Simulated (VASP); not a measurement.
Wanted: the native input for a VASP 6.6.1 run.

```yaml
Task: single point
Functional: PBEsol
Potentials_or_basis: VASP PAW PBE potentials, release 64 (P)
Cutoff: 520 eV
k_mesh: 16 × 16 × 12
Occupations: gaussian, width 0.15 eV
Spin: no spin polarisation
Dipole_correction: no
Further_INCAR_settings: ALGO = Normal; EDIFF = 1e-06; NBANDS = 18
```

The structure of P lies in POSCAR:

```
P
1.0
    1.7084682882     -5.2997166776      0.0000000000
    1.7084682882      5.2997166776      0.0000000000
    0.0000000000      0.0000000000      4.3230877211
P
4
Direct
    0.1052825112      0.8947174888      0.9271259313
    0.6052825112      0.3947174888      0.5728740687
    0.8947174888      0.1052825112      0.0728740687
    0.3947174888      0.6052825112      0.4271259313
```

This cell differs from its parent crystal: strain +0.030 along x and y, +0.030 along z.

The input as run:

INCAR

```
PREC = Accurate
ENCUT = 520
EDIFF = 1E-6
ISMEAR = 0
SIGMA = 0.15
LREAL = F
LASPH = T
NELM = 100
ALGO = Normal
ISIF = 2
LWAVE = F
LCHARG = F
GGA = PS
NBANDS = 18
```

KPOINTS

```
regular mesh
0
Gamma
  16 16 12
```

Potentials or basis: VASP PAW PBE potentials, release 64 (P).

The run is started by

```bash
$ cat potpaw_PBE.64/P/POTCAR > POTCAR
$ mpirun -np 1 vasp_std > vasp.out
```

Results of the run:

```yaml
Pressure: -6.6 GPa
Largest_force: 0.708 eV/Å
Band_gap_on_the_k_mesh: zero (bands 10 and 11 overlap by 0.14 eV)
```

Caveat: the cell differs from its parent crystal (strain +0.030 along x and y, +0.030 along z); the cell stands under tension; the PAW data sets were made with another functional, which shifts forces and pressure a little.

It took 9.4 min on 1 thread of Intel(R) Xeon(R) Platinum 8488C (Sapphire Rapids), on a shared host, peak memory 0.59 GiB.
